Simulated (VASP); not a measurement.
A run of VASP 6.6.1 is set up as follows.

INCAR

```
SYSTEM = FeCo3
PREC = Accurate
ENCUT = 690
EDIFF = 1E-6
ISMEAR = 0
SIGMA = 0.01
LREAL = .FALSE.
LASPH = .TRUE.
NELM = 200
ALGO = Normal
ISIF = 2
LWAVE = .FALSE.
LCHARG = .TRUE.
ISPIN = 2
MAGMOM = 2.85 1.83 1.83 1.83
LORBIT = 11
LMAXMIX = 4
GGA = PS
LELF = .TRUE.
LVHAR = .TRUE.
NBANDS = 46
GGA_COMPAT = .FALSE.
```

KPOINTS

```
regular mesh
0
G
  6 6 6
  0 0 0
```

File POSCAR:

```
FeCo3
1.0
    3.5357026200      0.0000000000      0.0000000000
    0.0000000000      3.5357026200      0.0000000000
    0.0000000000      0.0000000000      3.5357026200
Fe Co
1 3
Direct
    0.0000000000      0.0000000000      0.0000000000
    0.5000000000      0.5000000000      0.0000000000
    0.5000000000      0.0000000000      0.5000000000
    0.0000000000      0.5000000000      0.5000000000
```

Potentials or basis: VASP PAW PBE potentials, release 64 (Fe_sv, Co_sv).

The run is started by

```console
$ cat potpaw_PBE.64/Fe_sv/POTCAR potpaw_PBE.64/Co_sv/POTCAR > POTCAR
$ mpirun -np 1 vasp_std > vasp.out
```

(1) What does it give for the pressure?

(2) What does it give for the net moment?

Results:

(1) -8.6 GPa.

(2) 7.57 μB per cell.

Caveat: the cell stands under tension; the PAW data sets were made with another functional, which shifts forces and pressure a little.

Time and hardware: the PBEsol single point behind this (4 atoms in its input) took 62 s (wall time) on one MPI rank of Intel Xeon 6975P-C (Granite Rapids). The host was shared, so the time is rough.
